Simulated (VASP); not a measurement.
# TaN (P6/mmm) in VASP: single point with PBE

Aim: the single point of TaN with PBE.

Program: VASP 6.6.1. These are calculated values, not measurements. Logs are shortened: lines on timing, memory, paths and dates and some standing lists are left out, and cuts for length are marked.

## 1. The cell of the first run

It takes space group P6/mmm (No. 191, hexagonal). The conventional cell has a = 5.191 Å, b = 5.191 Å, c = 2.908 Å, α = 90.00°, β = 90.00°, γ = 120.00°. Within 3.4 Å of Ta (site symmetry 6/mmm) lie 6 N at 2.60 Å and 14 Ta at 2.91 to 3.33 Å. Ta (site symmetry -6m2) has 6 N at 2.09 Å and 5 Ta at 2.91 to 3.00 Å within 3.0 Å. N (site symmetry mmm) has 6 Ta at 2.09 to 2.60 Å and 6 N at 2.60 to 2.91 Å within 3.0 Å.

## 2. Single point, PBE

INCAR reads:

```
PREC     = Accurate       # precision mode
ENCUT    = 520            # plane-wave cutoff, eV
EDIFF    = 1E-6           # SCF threshold, eV
ISMEAR   = 0              # smearing method
SIGMA    = 0.05           # smearing width, eV
LREAL    = Auto         
LASPH    = T              # aspherical terms in the spheres
NELM     = 100            # most SCF steps
ALGO     = Normal         # electronic algorithm
ISIF     = 2              # what is computed and relaxed
LWAVE    = F              # write WAVECAR
LCHARG   = F              # write CHGCAR
GGA      = PE             # functional
NBANDS   = 249            # bands
LUSENCCL = F
```

KPOINTS reads:

```
regular mesh
0
Gamma
  3 3 2
```

POSCAR reads:

```
TaN
1.0
    7.7865000000      4.4955380000      0.0000000000
   -7.7865000000      4.4955380000      0.0000000000
    0.0000000000      0.0000000000      8.7240000000
Ta N
27 27
Direct
    0.0000000000      0.0000000000      0.0000000000
    0.0000000000      0.0000000000      0.3333330000
    0.0000000000      0.0000000000      0.6666670000
    0.3333330000      0.6666670000      0.0000000000
    0.3333330000      0.6666670000      0.3333330000
    0.3333330000      0.6666670000      0.6666670000
    0.6666670000      0.3333330000      0.0000000000
    0.6666670000      0.3333330000      0.3333330000
    0.6666670000      0.3333330000      0.6666670000
    0.3333330000      0.3333330000      0.1666670000
    0.3333330000      0.3333330000      0.5000000000
    0.3333330000      0.3333330000      0.8333330000
    0.6666670000      0.0000000000      0.1666670000
    0.6666670000      0.0000000000      0.5000000000
    0.6666670000      0.0000000000      0.8333330000
    0.0000000000      0.6666670000      0.1666670000
    0.0000000000      0.6666670000      0.5000000000
    0.0000000000      0.6666670000      0.8333330000
    0.3333330000      1.0000000000      0.1666670000
    0.3333330000      1.0000000000      0.5000000000
    0.3333330000      1.0000000000      0.8333330000
    0.6666670000      0.6666670000      0.1666670000
    0.6666670000      0.6666670000      0.5000000000
    0.6666670000      0.6666670000      0.8333330000
    0.0000000000      0.3333330000      0.1666670000
    0.0000000000      0.3333330000      0.5000000000
    0.0000000000      0.3333330000      0.8333330000
    0.1666670000      0.8333330000      0.0000000000
    0.1666670000      0.8333330000      0.3333330000
    0.1666670000      0.8333330000      0.6666670000
    0.5000000000      0.5000000000      0.0000000000
    0.5000000000      0.5000000000      0.3333330000
    0.5000000000      0.5000000000      0.6666670000
    0.8333330000      0.1666670000      0.0000000000
    0.8333330000      0.1666670000      0.3333330000
    0.8333330000      0.1666670000      0.6666670000
    0.3333330000      0.1666670000      0.0000000000
    0.3333330000      0.1666670000      0.3333330000
    0.3333330000      0.1666670000      0.6666670000
    0.6666670000      0.8333330000      0.0000000000
    0.6666670000      0.8333330000      0.3333330000
    0.6666670000      0.8333330000      0.6666670000
    0.0000000000      0.5000000000      0.0000000000
    0.0000000000      0.5000000000      0.3333330000
    0.0000000000      0.5000000000      0.6666670000
    0.1666670000      0.3333330000      0.0000000000
    0.1666670000      0.3333330000      0.3333330000
    0.1666670000      0.3333330000      0.6666670000
    0.5000000000      0.0000000000      0.0000000000
    0.5000000000      0.0000000000      0.3333330000
    0.5000000000      0.0000000000      0.6666670000
    0.8333330000      0.6666670000      0.0000000000
    0.8333330000      0.6666670000      0.3333330000
    0.8333330000      0.6666670000      0.6666670000
```

Potentials or basis: VASP PAW PBE potentials, release 64 (Ta_pv, N).

Started as:

```
$ cat potpaw_PBE.64/Ta_pv/POTCAR potpaw_PBE.64/N/POTCAR > POTCAR
$ mpirun -np 1 vasp_std > vasp.out
```

OUTCAR:

```text
PREC = Accurate
   ENCUT = 520
   EDIFF = 1E-6
   ISMEAR = 0
   LREAL = Auto
   LASPH = T
   NELM = 100
   ISIF = 2
   GGA = PE

 ion  position               nearest neighbor table
   1  0.000  0.000  0.000-  37 2.60  40 2.60  46 2.60  52 2.60  28 2.60  34 2.60   2 2.91   3 2.91
                            25 3.33  27 3.33  13 3.33  15 3.33  16 3.33  18 3.33  19 3.33  21 3.33
   2  0.000  0.000  0.333-  38 2.60  41 2.60  47 2.60  53 2.60  29 2.60  35 2.60   1 2.91   3 2.91
                            19 3.33  25 3.33  13 3.33  16 3.33  22 3.33  10 3.33  14 3.33  26 3.33
   3  0.000  0.000  0.667-  39 2.60  42 2.60  48 2.60  54 2.60  30 2.60  36 2.60   1 2.91   2 2.91
                            21 3.33  27 3.33  15 3.33  18 3.33  24 3.33  12 3.33  26 3.33  20 3.33
   4  0.333  0.667  0.000-  28 2.60  43 2.60  49 2.60  31 2.60  46 2.60  40 2.60   5 2.91   6 2.91
                            19 3.33  21 3.33  16 3.33  18 3.33  25 3.33  27 3.33  13 3.33  15 3.33
   5  0.333  0.667  0.333-  29 2.60  44 2.60  50 2.60  32 2.60  47 2.60  41 2.60   4 2.91   6 2.91
                            16 3.33  19 3.33  17 3.33  20 3.33  13 3.33  25 3.33  14 3.33  26 3.33
   6  0.333  0.667  0.667-  30 2.60  45 2.60  51 2.60  33 2.60  48 2.60  42 2.60   4 2.91   5 2.91
                            18 3.33  21 3.33  20 3.33  17 3.33  15 3.33  27 3.33  26 3.33  14 3.33
   7  0.667  0.333  0.000-  34 2.60  43 2.60  49 2.60  31 2.60  37 2.60  52 2.60   8 2.91   9 2.91
                            25 3.33  27 3.33  13 3.33  15 3.33  16 3.33  18 3.33  19 3.33  21 3.33
   8  0.667  0.333  0.333-  35 2.60  44 2.60  50 2.60  32 2.60  38 2.60  53 2.60   7 2.91   9 2.91
                            13 3.33  25 3.33  14 3.33  26 3.33  16 3.33  19 3.33  17 3.33  20 3.33
   9  0.667  0.333  0.667-  36 2.60  45 2.60  51 2.60  33 2.60  39 2.60  54 2.60   7 2.91   8 2.91
[... 71 lines left out ...]
 A1 = (   7.7865000000,   4.4955380000,   0.0000000000)
 A2 = (  -7.7865000000,   4.4955380000,   0.0000000000)
 A3 = (   0.0000000000,   0.0000000000,   8.7240000000)

Analysis of symmetry for initial positions (statically):
=====================================================================
 Subroutine PRICEL returns following result:

  LATTYP: Found a hexagonal cell.
 ALAT       =     5.1909949207
 C/A-ratio  =     0.5602003347

  Lattice vectors:

 A1 = (  -2.5954896180,  -4.4955380000,   0.0000000000)
 A2 = (   5.1909948090,   0.0000000000,   0.0000000000)
 A3 = (   0.0000000000,   0.0000000000,   2.9079970920)

   9 primitive cells build up your supercell.

 Routine SETGRP: Setting up the symmetry group for a
 hexagonal supercell.

 Subroutine GETGRP returns: Found 24 space group operations
 (whereof 24 operations were pure point group operations)
 out of a pool of 24 trial point group operations.

The static configuration has the point symmetry D_6h.

Analysis of symmetry for dynamics (positions and initial velocities):
=====================================================================
 Subroutine PRICEL returns following result:

  LATTYP: Found a hexagonal cell.
 ALAT       =     5.1909949207
 C/A-ratio  =     0.5602003347

  Lattice vectors:

 A1 = (  -2.5954896180,  -4.4955380000,   0.0000000000)
 A2 = (   5.1909948090,   0.0000000000,   0.0000000000)
 A3 = (   0.0000000000,   0.0000000000,   2.9079970920)

   9 primitive cells build up your supercell.

 Routine SETGRP: Setting up the symmetry group for a
 hexagonal supercell.

 Subroutine GETGRP returns: Found 24 space group operations
 (whereof 24 operations were pure point group operations)
 out of a pool of 24 trial point group operations.

The dynamic configuration has the point symmetry D_6h.

 Subroutine INISYM returns: Found 24 space group operations
 (whereof 24 operations are pure point group operations),
 and found     9 'primitive' translations

----------------------------------------------------------------------------------------

                                     Primitive cell

  volume of cell :      67.8619

[... 35 lines left out ...]
  Cartesian coordinates                     Fractional coordinates (reciprocal lattice)
     0.021404568  0.037073798 -0.000000000     0.333333333  0.000000000  0.000000000
    -0.021404568  0.037073798  0.000000000     0.000000000  0.333333333  0.000000000
     0.000000000 -0.000000000  0.057313159     0.000000000  0.000000000  0.500000000

  Length of vectors
     0.042809135  0.042809135  0.057313159

  Shift w.r.t. Gamma in fractional coordinates (k-lattice)
     0.000000000  0.000000000  0.000000000

 Subroutine IBZKPT returns following result:
 ===========================================

 Found      6 irreducible k-points:

 Following reciprocal coordinates:
            Coordinates               Weight
  0.000000  0.000000  0.000000      1.000000
  0.333333  0.000000  0.000000      6.000000
  0.333333  0.333333  0.000000      2.000000
  0.000000  0.000000  0.500000      1.000000
  0.333333  0.000000  0.500000      6.000000
  0.333333  0.333333  0.500000      2.000000
   k-points           NKPTS =      6   k-points in BZ     NKDIM =      6   number of bands    NBANDS=    249
   number of dos      NEDOS =    301   number of ions     NIONS =     54
   total plane-waves  NPLWV = 343000
   dimension x,y,z NGX =    70 NGY =   70 NGZ =   70
   dimension x,y,z NGXF=   140 NGYF=  140 NGZF=  140
   ions per type =              27  27
   NGX,Y,Z   is equivalent  to a cutoff of  12.94, 12.94, 13.34 a.u.
   NGXF,Y,Z  is equivalent  to a cutoff of  25.89, 25.89, 26.68 a.u.
 SYSTEM =  unknown system
   PREC   = accura    normal or accurate (medium, high low for compatibility)
   ISTART =      0    job   : 0-new  1-cont  2-samecut
   ICHARG =      2    charge: 1-file 2-atom 10-const
   ISPIN  =      1    spin polarized calculation?
   LNONCOLLINEAR =      F non collinear calculations
   LSORBIT =      F    spin-orbit coupling
   LASPH  =      T    aspherical Exc in radial PAW
   ENCUT  =  520.0 eV  38.22 Ry    6.18 a.u.  16.72 16.72 16.22*2*pi/ulx,y,z
   NELM   =    100;   NELMIN=  2; NELMDL= -5     # of ELM steps
   EDIFF  = 0.1E-05   stopping-criterion for ELM
   LREAL  =      T    real-space projection
   EDIFFG = 0.1E-04   stopping-criterion for IOM
   NSW    =      0    number of steps for IOM
   IBRION =     -1    ionic relax: 0-MD 1-quasi-New 2-CG
   NFREE  =      0    steps in history (QN), initial steepest desc. (CG)
   ISIF   =      2    stress and relaxation
   ISYM   =      2    0-nonsym 1-usesym 2-fastsym
   POTIM  = 0.5000    time-step for ionic-motion
   TEBEG  =    0.0;   TEEND  =   0.0 temperature during run
   PSTRESS=    0.0 pullay stress
   NELECT =     432.0000    total number of electrons
   NUPDOWN=      -1.0000    fix difference up-down
   EMIN   =  10.00;   EMAX   =-10.00  energy-range for DOS
   EFERMI =   0.00;   METHOD = LEGACY
   ISMEAR =     0;   SIGMA  =   0.05  broadening in eV -4-tet -1-fermi 0-gaus
   EFERMI_NEDOS =   21; number of points for ismear=-14 and -15
   IALGO  =     38    algorithm
   IMIX   =      4    mixing-type and parameters
     AMIX     =   0.40;   BMIX     =  1.00
     AMIX_MAG =   1.60;   BMIX_MAG =  1.00
  volume/ion in A,a.u.               =      11.31        76.33
  Fermi-wavevector in a.u.,A,eV,Ry     =   1.458634  2.756418 28.947918  2.127612
  Thomas-Fermi vector in A             =   2.575295
   LORBIT       =      0    0 simple, 1 ext, 2 COOP (PROOUT), +10 PAW based schemes
   GGA     = PE    functional components
   LHFCALC =     F    Hartree Fock is set to
   AEXX    =    0.0000 exact exchange contribution
   IVDW    =     0    specifies the selected vdW correction
   LEPSILON=     F    determine dielectric tensor
   LRPA    =     F    only Hartree local field effects (RPA)
 non-spin polarized calculation
 Gauss-broadening in eV      SIGMA  =   0.05
  energy-cutoff  :      520.00
  volume of cell :      610.76
 maximum number of plane-waves:     16484
 NGX is ok and might be reduce to    70

 number of electron     432.0000007 magnetization

 Free energy of the ion-electron system (eV)
  ---------------------------------------------------
  ext. energy  EPLUGINS =         0.00000000
  ---------------------------------------------------
  free energy    TOTEN  =      -582.18545448 eV

  energy without entropy =     -582.16549528  energy(sigma->0) =     -582.17547488

 E-fermi :   8.3138     XC(G=0): -13.0432

 val. band max:        7.9151452653   @ k =   0.3333   0.3333   0.5000
 cond. band min:       8.3324318717   @ k =   0.3333   0.0000   0.5000
 fundamental gap:      0.4172866064
 Fermi energy:         8.3137973386

 k-point     1 :       0.0000    0.0000    0.0000
  band No.  band energies     occupation
      1     -28.0677      2.00000
      2     -28.0676      2.00000
      3     -28.0421      2.00000
      4     -28.0421      2.00000
      5     -27.9962      2.00000
      6     -27.9962      2.00000
[... 1375 lines left out ...]
    227       9.0638      0.00000
    228       9.0639      0.00000
 [bands above 228 left out]

------------------------ aborting loop because EDIFF is reached ----------------------------------------

  FORCE on cell =-STRESS in cart. coord.  units (eV):
  Direction    XX          YY          ZZ          XY          YZ          ZX
  --------------------------------------------------------------------------------------
  -------------------------------------------------------------------------------------
  Total       42.0446339     42.0446363     39.6859982     -0.0000000      0.0000000      0.0000000
  in kB      110.2939128    110.2939191    104.1066033     -0.0000000      0.0000000      0.0000000
  external PRESSURE =     108.2314784 kB  Pullay stress =       0.0000000 kB

 VOLUME and BASIS-vectors are now :
 -----------------------------------------------------------------------------
  energy-cutoff  :      520.00
  volume of cell :      610.76
      direct lattice vectors                 reciprocal lattice vectors
     7.786500000  4.495538000  0.000000000     0.064213703  0.111221393 -0.000000000
    -7.786500000  4.495538000  0.000000000    -0.064213703  0.111221393  0.000000000
     0.000000000  0.000000000  8.724000000     0.000000000 -0.000000000  0.114626318

 POSITION                                       TOTAL-FORCE (eV/Angst)
 -----------------------------------------------------------------------------------
      0.00000      0.00000      0.00000        -0.000000      0.000000     -0.000000
      0.00000      0.00000      2.90800         0.000000      0.000000     -0.000000
      0.00000      0.00000      5.81600        -0.000000      0.000000      0.000000
     -2.59551      4.49554      0.00000        -0.000000      0.000000      0.000000
     -2.59551      4.49554      2.90800        -0.000000      0.000000     -0.000000
     -2.59551      4.49554      5.81600        -0.000000      0.000000      0.000000
[... 46 lines left out ...]
      1.29774      6.74331      2.90800         0.000000     -0.000000     -0.000000
      1.29774      6.74331      5.81600         0.000000     -0.000000      0.000000
 -----------------------------------------------------------------------------------
    total drift:                               -0.000000      0.000000      0.000000

  FREE ENERGIE OF THE ION-ELECTRON SYSTEM (eV)
  ---------------------------------------------------
  free  energy   TOTEN  =      -582.1854544814 eV

  energy  without entropy=     -582.1654952830  energy(sigma->0) =     -582.17547488
```

Run time: 5.2 min. Hardware: 1 × NVIDIA H100 80GB with 1 thread of Intel Xeon Platinum 8481C at 2.70GHz (Sapphire Rapids), shared host; peak memory 1.9 GiB.

What came out:

| Property | Result |
| --- | --- |
| Free energy | -582.1855 eV |
| Pressure | 10.8 GPa |
| Band gap on the k mesh | zero (bands 216 and 217 overlap by 0.82 eV) |

Caveat: the k points lie up to 0.36 Å⁻¹ apart, too coarse for converged energies and pressures of a metal; spin-orbit coupling is left out, which moves the levels of the heavy elements.

The gap in the log of VASP goes by the Fermi energy; the results here count the filled bands.